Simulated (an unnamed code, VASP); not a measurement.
MoS2: VASP beside the unnamed code

Contents of POSCAR:

```
MoS2
1.0
    3.1690000000      0.0000000000      0.0000000000
   -1.5845000000      2.7444345046      0.0000000000
    0.0000000000      0.0000000000     12.3240000000
Mo S
2 4
Direct
    0.6666666667      0.3333333333      0.7500000000
    0.3333333333      0.6666666667      0.2500000000
    0.6666666667      0.3333333333      0.3770000000
    0.3333333333      0.6666666667      0.8770000000
    0.6666666667      0.3333333333      0.1230000000
    0.3333333333      0.6666666667      0.6230000000
```

File INCAR.step1:

```
ALGO = Normal ; EDIFF = 1E-4
ENCUT = 520 ; GGA = PE
GGA_COMPAT = False ; ISMEAR = -1
KPAR = 4 ; LASPH = True
LCHARG = False ; LMAXMIX = 4
LREAL = False ; LSORBIT = True
LWAVE = True ; MAGMOM = 0 0 0 0 0 0 0 0 0 0 0 0 0 0 0 0 0 0
NBANDS = 68 ; NELM = 150
PREC = Accurate ; SIGMA = 0.05
```

The input INCAR.step2:

```
ALGO = Normal ; EDIFF = 1E-6
ENCUT = 520 ; GGA_COMPAT = False
ISIF = 2 ; ISMEAR = -1
ISTART = 1 ; KPAR = 4
LASPH = True ; LCHARG = False
LMAXMIX = 4 ; LMIXTAU = True
LORBIT = 11 ; LORBMOM = True
LREAL = False ; LSORBIT = True
LWAVE = False ; MAGMOM = 0 0 0 0 0 0 0 0 0 0 0 0 0 0 0 0 0 0
METAGGA = R2SCAN ; NBANDS = 68
NELM = 150 ; PREC = Accurate
SIGMA = 0.05
```

File KPOINTS:

```
k-points
0
Gamma
  10 10 3
```

input.yaml

```yaml
crystal:
  lattice:
    - [3.169, 0.0, 0.0]
    - [-1.5845, 2.7444345046, 0.0]
    - [0.0, 0.0, 12.324]
  atoms:
    - { symbol: Mo, position: [0.6666666667, 0.3333333333, 0.75] }
    - { symbol: Mo, position: [0.3333333333, 0.6666666667, 0.25] }
    - { symbol: S, position: [0.6666666667, 0.3333333333, 0.377] }
    - { symbol: S, position: [0.3333333333, 0.6666666667, 0.877] }
    - { symbol: S, position: [0.6666666667, 0.3333333333, 0.123] }
    - { symbol: S, position: [0.3333333333, 0.6666666667, 0.623] }
hamiltonian:
  xc: r2scan
  pseudopotentials: { kind: paw_fr }
magnetization:
  noncollinear: true
  spin_orbit: true
kpoints:
  mp_grid: { grid: [10, 10, 3] }
  band_path:
    path:
      - [[0.0, 0.0, 0.0], [0.5, 0.0, 0.0], [0.3333333333, 0.3333333333, 0.0], [0.0, 0.0, 0.0], [0.0, 0.0, 0.5], [0.5, 0.0, 0.5], [0.3333333333, 0.3333333333, 0.5], [0.0, 0.0, 0.5]]
      - [[0.5, 0.0, 0.5], [0.5, 0.0, 0.0]]
      - [[0.3333333333, 0.3333333333, 0.0], [0.3333333333, 0.3333333333, 0.5]]
    npoints: 14
scf:
  occupations: { method: fermi_dirac, width: 0.05 }
  n_extra_bands: 15
output:
  forces: true
  stress: true
  eigenvalues: true
  fatbands: false
  write_density: true
  write_potential: true
  elf: true
  volumetric_format: npy
```

Alike in both runs: functional r2SCAN; k mesh 10 × 10 × 3; occupations fermi-dirac, width 0.05 eV; non-collinear spin, spin-orbit coupling.

|  | VASP | unnamed code |
| --- | --- | --- |
| version | VASP 6.6.1 | unnamed code |
| potentials or method | VASP PAW PBE potentials, release 64 (Mo_sv, S) | unnamed-code PAW |
| plane-wave cutoff (eV) | 520 | 500 |
| valence electrons in the cell | 52 | 52 |
| task | single point | band structure |

```csv
,VASP,unnamed code,unnamed code less VASP
pressure (GPa),0.8,0.8,-0.07
"traceless stress, the component that is largest in VASP (GPa)",-0.86,-0.79,+0.060
rms of the force components (eV/Å),0.112,0.114,+0.0025
```

VASP's potentials were made for PBE, not for r2SCAN. Atom by atom the forces differ by 0.002 eV/Å (rms over components).

Run times:

- unnamed code: 202 s of wall time on 2 threads of an Arm Neoverse V1, started by `dft run input.yaml --threads 2 --pin off --max-ram 5120MiB --backend cpu --events-out ev --progress --plain --runs-dir out`.

Each time is that of a single run on a host shared with other jobs, which can slow it. A run may also have computed things that aren't shown. The unnamed code was a development build. These times show the scale of the cost.
